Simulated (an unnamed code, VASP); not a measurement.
**One calculation of B2C, two programs**

The input INCAR:

```
SYSTEM = B2C
PREC = Accurate
ENCUT = 600
EDIFF = 1E-6
ISMEAR = 0
SIGMA = 0.2
LREAL = .FALSE.
LASPH = .TRUE.
NELM = 60
ALGO = Normal
ISIF = 3
LWAVE = .FALSE.
LCHARG = .FALSE.
GGA = PE
IBRION = 2
NSW = 36
EDIFFG = -0.08
```

File KPOINTS:

```
regular mesh
0
G
  8 8 8
  0 0 0
```

Contents of POSCAR:

```
B2C
1.0
   -1.3973763300      1.3973763300      6.2222794900
    1.3973763300     -1.3973763300      6.2222794900
    1.3973763300      1.3973763300     -6.2222794900
B C
4 2
Direct
    0.4167000000      0.9167000000      0.5000000000
    0.0833000000      0.5833000000      0.5000000000
    0.3333000000      0.3333000000      0.0000000000
    0.6667000000      0.6667000000      0.0000000000
    0.0000000000      0.0000000000      0.0000000000
    0.7500000000      0.2500000000      0.5000000000
```

Input for the unnamed code:

```yaml
crystal:
  lattice:
    - [-1.39737633, 1.39737633, 6.22227949]
    - [1.39737633, -1.39737633, 6.22227949]
    - [1.39737633, 1.39737633, -6.22227949]
  atoms:
    - { symbol: B, position: [0.4167, 0.9167, 0.5] }
    - { symbol: B, position: [0.0833, 0.5833, 0.5] }
    - { symbol: B, position: [0.3333, 0.3333, 0.0] }
    - { symbol: B, position: [0.6667, 0.6667, 0.0] }
    - { symbol: C, position: [0.0, 0.0, 0.0] }
    - { symbol: C, position: [0.75, 0.25, 0.5] }
basis:
  ecutwfc: 420
kpoints:
  mp_grid: { grid: [8, 8, 8] }
hamiltonian:
  xc: pbe
scf:
  occupations: { method: gaussian, width: 0.2 }
  lower_state_search: "off"
output:
  forces: true
  stress: true
  eigenvalues: true
relax:
  adjacent_minimum: "off"
  f_tol: 0.08
  max_steps: 16
  cell: { stress_tol: 0.8 }
```

Alike in both runs: task relaxation of cell and atoms; functional PBE; k mesh 8 × 8 × 8; occupations gaussian, width 0.2 eV; no spin polarisation.

|  | VASP | unnamed code |
| --- | --- | --- |
| version | VASP 6.6.1 | unnamed code |
| potentials or method | VASP PAW PBE potentials, release 64 (B, C) | scalar-relativistic, plane waves, PAW |
| plane-wave cutoff (eV) | 600 | 420 |
| valence electrons in the cell | 20 | 20 |

The unnamed code gave:

| Property | Result |
| --- | --- |
| gap on the k mesh at the Fermi level, each at its own relaxed structure (eV) | none |
| relaxed volume (Å³/atom) | 7.37 |
| relaxed length of the cell vector where the two differ most in proportion (Å) | 6.191 |

Q: Estimate VASP's values.

A: gap on the k mesh at the Fermi level, each at its own relaxed structure (eV): none; relaxed volume (Å³/atom): 7.35; relaxed length of the cell vector where the two differ most in proportion (Å): 6.188.

A gap of «none» marks a metal or a gap that the smearing closes.

The k mesh is coarse, so the values compare programs but aren't converged.

How long it took:

|  | unnamed code | VASP |
| --- | --- | --- |
| wall time | 18 s | not given |
| run on | 1 thread | 1 core |
| processor | Intel Xeon at 2.7 GHz | AMD EPYC 7R43 (Zen 3) |
| launch command | `dft run input.yaml --threads 1 --pin off --max-ram 2560MiB --backend cpu --events-out ev --progress --plain --runs-dir out` | `mpirun -np 1 vasp_std > vasp.out` |

Each run was timed once on a shared host, so it is rough. The unnamed code's time covers its whole relaxation, of 6 steps. The unnamed code was a development build.
